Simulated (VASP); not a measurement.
# Be3CdSe4 in VASP: single point with PBEsol

Aim: the single point of Be3CdSe4 with PBEsol.

Everything below comes from runs of VASP 6.6.1. Logs are shortened: lines on timing, memory, paths and dates and some standing lists are left out, and cuts for length are marked.

## 1. The cell of the first run

The typed cell holds 8 atoms: a = 7.637 Å, b = 6.645 Å, c = 6.645 Å, α = 109.83°, β = 107.17°, γ = 29.54°.

## 2. Single point, PBEsol

INCAR

```
SYSTEM = Be3CdSe4
  PREC = Accurate
  ENCUT = 600
  EDIFF = 1E-6
  ISMEAR = -1
  SIGMA = 0.05
  LREAL = .FALSE.
  LASPH = .TRUE.
  NELM = 120
  ALGO = Normal
  ISIF = 2
  LWAVE = .FALSE.
  LCHARG = .FALSE.
  GGA = PS
  NBANDS = 31
  GGA_COMPAT = .FALSE.
```

KPOINTS

```
regular mesh
0
G
  6 6 4
  0 0 0
```

POSCAR

```
Be3CdSe4
1.0
    7.1031681048     -2.7759899080     -0.4114708448
    6.5557538109      0.9478531338     -0.5250375982
   -1.7626925368     -0.0638211711      6.4065751779
Be Cd Se
3 1 4
Direct
    0.5792637202      0.3628436336      0.6346814157
    0.5792540305      0.8667973408      0.1386213045
    0.0792823157      0.3654335921      0.6359974745
    0.0794074682     -0.1292530180      0.1305566577
    0.5793728311      0.2152817085      0.2860917043
    0.5792557696      0.7397810719      0.7616972510
    0.0792582227      0.2749110947      0.2738797490
    1.0792622174      0.7275869394      0.7265653921
```

Potentials or basis: VASP PAW PBE potentials, release 64 (Be, Cd, Se).

Launch:

```console
$ cat potpaw_PBE.64/Be/POTCAR potpaw_PBE.64/Cd/POTCAR potpaw_PBE.64/Se/POTCAR > POTCAR
$ mpirun -np 1 vasp_std > vasp.out
```

OUTCAR:

```text
SYSTEM = Be3CdSe4
   PREC = Accurate
   ENCUT = 600
   EDIFF = 1E-6
   ISMEAR = -1
   LREAL = .FALSE.
   LASPH = .TRUE.
   NELM = 120
   ISIF = 2
   GGA = PS

 ion  position               nearest neighbor table
   1  0.579  0.363  0.635-   5 2.19   8 2.26   8 2.26   6 2.36
   2  0.579  0.867  0.139-   5 2.19   7 2.26   7 2.26   6 2.36
   3  0.079  0.365  0.636-   8 2.27   7 2.27   6 2.33   6 2.33
   4  0.079  0.871  0.131-   8 2.53   7 2.53   5 2.53   5 2.53
   5  0.579  0.215  0.286-   1 2.19   2 2.19   4 2.53   4 2.53
   6  0.579  0.740  0.762-   3 2.33   3 2.33   1 2.36   2 2.36
   7  0.079  0.275  0.274-   2 2.26   2 2.26   3 2.27   4 2.53
   8  0.079  0.728  0.727-   1 2.26   1 2.26   3 2.27   4 2.53

  LATTYP: Found a simple monoclinic cell.
 ALAT       =     6.6449502354
 B/A-ratio  =     0.5666824318
 C/A-ratio  =     1.1495269166
 COS(beta)  =    -0.5747966114

  Lattice vectors:

 A1 = (  -1.7626925368,  -0.0638211711,   6.4065751779)
 A2 = (  -0.5474142939,   3.7238430418,  -0.1135667534)
 A3 = (  -4.7930612741,  -0.8840319627,  -5.8815375797)

Analysis of symmetry for initial positions (statically):
=====================================================================
 Subroutine PRICEL returns:
 Original cell was already a primitive cell.

 Routine SETGRP: Setting up the symmetry group for a
 simple monoclinic supercell.

 Subroutine GETGRP returns: Found  1 space group operations
 (whereof  1 operations were pure point group operations)
 out of a pool of  4 trial point group operations.

The static configuration has the point symmetry C_1 .

Analysis of symmetry for dynamics (positions and initial velocities):
=====================================================================
 Subroutine PRICEL returns:
 Original cell was already a primitive cell.

 Routine SETGRP: Setting up the symmetry group for a
 simple monoclinic supercell.

 Subroutine GETGRP returns: Found  1 space group operations
 (whereof  1 operations were pure point group operations)
 out of a pool of  4 trial point group operations.

The dynamic configuration has the point symmetry C_1 .

 Subroutine INISYM returns: Found  1 space group operations
 (whereof  1 operations are pure point group operations),
 and found     1 'primitive' translations

----------------------------------------------------------------------------------------

                                     Primitive cell

  volume of cell :     156.4029

[... 101 lines left out ...]
   LREAL  =      F    real-space projection
   EDIFFG = 0.1E-04   stopping-criterion for IOM
   NSW    =      0    number of steps for IOM
   IBRION =     -1    ionic relax: 0-MD 1-quasi-New 2-CG
   NFREE  =      0    steps in history (QN), initial steepest desc. (CG)
   ISIF   =      2    stress and relaxation
   ISYM   =      2    0-nonsym 1-usesym 2-fastsym
   POTIM  = 0.5000    time-step for ionic-motion
   TEBEG  =    0.0;   TEEND  =   0.0 temperature during run
   PSTRESS=    0.0 pullay stress
   NELECT =      42.0000    total number of electrons
   NUPDOWN=      -1.0000    fix difference up-down
   EMIN   =  10.00;   EMAX   =-10.00  energy-range for DOS
   EFERMI =   0.00;   METHOD = LEGACY
   ISMEAR =    -1;   SIGMA  =   0.05  broadening in eV -4-tet -1-fermi 0-gaus
   EFERMI_NEDOS =   21; number of points for ismear=-14 and -15
   IALGO  =     38    algorithm
   IMIX   =      4    mixing-type and parameters
     AMIX     =   0.40;   BMIX     =  1.00
     AMIX_MAG =   1.60;   BMIX_MAG =  1.00
  volume/ion in A,a.u.               =      19.55       131.93
  Fermi-wavevector in a.u.,A,eV,Ry     =   1.056192  1.995914 15.177875  1.115542
  Thomas-Fermi vector in A             =   2.191419
   LORBIT       =      0    0 simple, 1 ext, 2 COOP (PROOUT), +10 PAW based schemes
   GGA     = PS    functional components
   LHFCALC =     F    Hartree Fock is set to
   AEXX    =    0.0000 exact exchange contribution
   IVDW    =     0    specifies the selected vdW correction
   LEPSILON=     F    determine dielectric tensor
   LRPA    =     F    only Hartree local field effects (RPA)
 non-spin polarized calculation
  energy-cutoff  :      600.00
  volume of cell :      156.40
 maximum number of plane-waves:      5248
 NGX is ok and might be reduce to    64

 number of electron      42.0000001 magnetization

 Free energy of the ion-electron system (eV)
  ---------------------------------------------------
  ext. energy  EPLUGINS =         0.00000000
  ---------------------------------------------------
  free energy    TOTEN  =       -33.76275666 eV

  energy without entropy =      -33.76275666  energy(sigma->0) =      -33.76275666

 E-fermi :   3.9929     XC(G=0):  -9.5135

 val. band max:        3.0489155484   @ k =   0.0000   0.0000   0.0000
 cond. band min:       4.9448943546   @ k =   0.0000   0.5000   0.5000
 fundamental gap:      1.8959788062
 Fermi energy:         3.9929053142

 k-point     1 :       0.0000    0.0000    0.0000
  band No.  band energies     occupation
      1     -10.9732      2.00000
      2      -9.9461      2.00000
      3      -9.8288      2.00000
      4      -9.5175      2.00000
      5      -5.2269      2.00000
      6      -5.1721      2.00000
[... 805 lines left out ...]
     30       9.4940      0.00000
     31       9.7044      0.00000

 [... further k-points ...]
[... 5 lines left out ...]
  --------------------------------------------------------------------------------------
  -------------------------------------------------------------------------------------
  Total        0.3294703      0.3053516      0.3284287      0.0041384     -0.0002672     -0.0016571
  in kB        3.3750649      3.1279951      3.3643953      0.0423931     -0.0027369     -0.0169748
  external PRESSURE =       3.2891518 kB  Pullay stress =       0.0000000 kB

 VOLUME and BASIS-vectors are now :
 -----------------------------------------------------------------------------
  energy-cutoff  :      600.00
  volume of cell :      156.40
      direct lattice vectors                 reciprocal lattice vectors
     7.103168105 -2.775989908 -0.411470845     0.038611723 -0.262619559  0.008007384
     6.555753811  0.947853134 -0.525037598     0.113878025  0.286322669  0.034184472
    -1.762692537 -0.063821171  6.406575178     0.011812527  0.006597889  0.159405441

 POSITION                                       TOTAL-FORCE (eV/Angst)
 -----------------------------------------------------------------------------------
      5.37457     -1.30461      3.63728         0.009932      0.001746      0.010304
      9.55270     -0.79525      0.19464        -0.008067     -0.001722     -0.011710
      1.83778      0.08570      3.85008        -0.005137     -0.000247      0.004430
      6.04232      0.59657      0.34657         0.007206      0.001217     -0.005987
      5.02242     -1.42254      1.48144        -0.030078     -0.003539      0.024845
      7.62174     -0.95542      4.25311        -0.002743     -0.000681      0.002290
      1.88247      0.02308      1.57768         0.031876      0.004886      0.009379
      4.05218      0.42324      4.24017        -0.002990     -0.001660     -0.033551
 -----------------------------------------------------------------------------------
    total drift:                                0.000017      0.000060     -0.000187

  FREE ENERGIE OF THE ION-ELECTRON SYSTEM (eV)
  ---------------------------------------------------
  free  energy   TOTEN  =       -33.7627566612 eV

  energy  without entropy=      -33.7627566609  energy(sigma->0) =      -33.76275666
```

OSZICAR:

```text
N       E                     dE             d eps       ncg     rms          rms(c)
DAV:   1     0.232536155414E+03    0.23254E+03   -0.19555E+04  4712   0.132E+03
DAV:   2    -0.156061039622E+02   -0.24814E+03   -0.23647E+03  5517   0.257E+02
DAV:   3    -0.343922955383E+02   -0.18786E+02   -0.18624E+02  5961   0.746E+01
DAV:   4    -0.346867094787E+02   -0.29441E+00   -0.29389E+00  6026   0.962E+00
DAV:   5    -0.346897138651E+02   -0.30044E-02   -0.30038E-02  6046   0.967E-01    0.922E+00
DAV:   6    -0.338783074544E+02    0.81141E+00   -0.12680E+00  6004   0.129E+01    0.707E+00
DAV:   7    -0.337691303694E+02    0.10918E+00   -0.86423E-01  5692   0.452E+00    0.283E+00
DAV:   8    -0.337631622844E+02    0.59681E-02   -0.12214E-01  5483   0.333E+00    0.684E-01
DAV:   9    -0.337626146796E+02    0.54760E-03   -0.17273E-02  5953   0.138E+00    0.170E-01
DAV:  10    -0.337626726769E+02   -0.57997E-04   -0.14504E-03  5520   0.314E-01    0.668E-02
DAV:  11    -0.337627534464E+02   -0.80769E-04   -0.45080E-04  5950   0.159E-01    0.345E-02
DAV:  12    -0.337627551661E+02   -0.17197E-05   -0.73268E-05  5643   0.693E-02    0.157E-02
DAV:  13    -0.337627559735E+02   -0.80748E-06   -0.13291E-05  6014   0.263E-02    0.621E-03
DAV:  14    -0.337627566612E+02   -0.68763E-06   -0.21484E-06  4902   0.771E-03
   1 F= -.33762757E+02 E0= -.33762757E+02  d E =-.246088E-09
```

stdout:

```text
POSCAR found type information on POSCAR BeCdSe
 POSCAR found :  3 types and       8 ions
 scaLAPACK will be used
 -----------------------------------------------------------------------------
|                                                                             |
|                                                                             |
|     You enforced a specific xc type in the INCAR file but a different       |
|     I HOPE YOU KNOW WHAT YOU ARE DOING!                                     |
|                                                                             |
 -----------------------------------------------------------------------------

 LDA part: xc-table for (Slater+PW92), standard interpolation
 POSCAR, INCAR and KPOINTS ok, starting setup
 FFT: planning ... GRIDC
 FFT: planning ... GRID_SOFT
 FFT: planning ... GRID
 WAVECAR not read
 entering main loop
```

It took 16 min on 1 thread of Oxide Virtual Turin-like, shared host; peak memory 0.68 GiB.

Results:

```
Free energy            : -33.7628 eV
Pressure               : 0.3 GPa
Largest force          : 0.039 eV/Å
Band gap on the k mesh : 1.90 eV (least direct gap 2.04 eV)
```

Forces in eV/Å, atoms in the order of the input:
```
Be   0.010  0.002  0.010
Be  -0.008 -0.002 -0.012
Be  -0.005  0.000  0.004
Cd   0.007  0.001 -0.006
Se  -0.030 -0.004  0.025
Se  -0.003 -0.001  0.002
Se   0.032  0.005  0.009
Se  -0.003 -0.002 -0.034
```

Levels at points of the mesh, in eV from the valence-band top:
| k point | band 17 | band 18 | band 19 | band 20 | band 21 | band 22 | band 23 | band 24 | band 25 | band 26 |
| --- | --- | --- | --- | --- | --- | --- | --- | --- | --- | --- |
| (0.00, 0.00, 0.00) | -1.61 | -1.34 | -0.55 | -0.42 | 0.00 | 2.04 | 2.30 | 2.99 | 3.19 | 3.58 |
| (0.50, 0.00, 0.00) | -3.57 | -3.48 | -2.98 | -1.91 | -1.13 | 3.85 | 4.32 | 4.98 | 5.20 | 5.56 |
| (0.00, 0.50, 0.00) | -3.00 | -2.61 | -2.55 | -2.02 | -1.63 | 2.96 | 3.02 | 3.47 | 3.69 | 5.53 |
| (0.50, 0.50, 0.00) | -2.32 | -1.43 | -1.37 | -0.74 | -0.28 | 2.99 | 3.14 | 3.23 | 3.92 | 4.78 |
| (0.00, 0.00, 0.50) | -2.32 | -1.43 | -1.37 | -0.74 | -0.28 | 2.99 | 3.14 | 3.23 | 3.92 | 4.78 |
| (0.50, 0.00, 0.50) | -3.00 | -2.61 | -2.55 | -2.02 | -1.63 | 2.96 | 3.02 | 3.47 | 3.69 | 5.53 |
| (0.00, 0.50, 0.50) | -2.90 | -1.96 | -1.36 | -1.15 | -0.99 | 1.90 | 2.17 | 2.67 | 3.09 | 3.15 |
| (0.50, 0.50, 0.50) | -2.35 | -1.90 | -1.90 | -1.43 | -0.60 | 2.88 | 3.18 | 3.92 | 4.17 | 4.44 |

Caveat: the PAW data sets were made with another functional, which shifts forces and pressure a little.
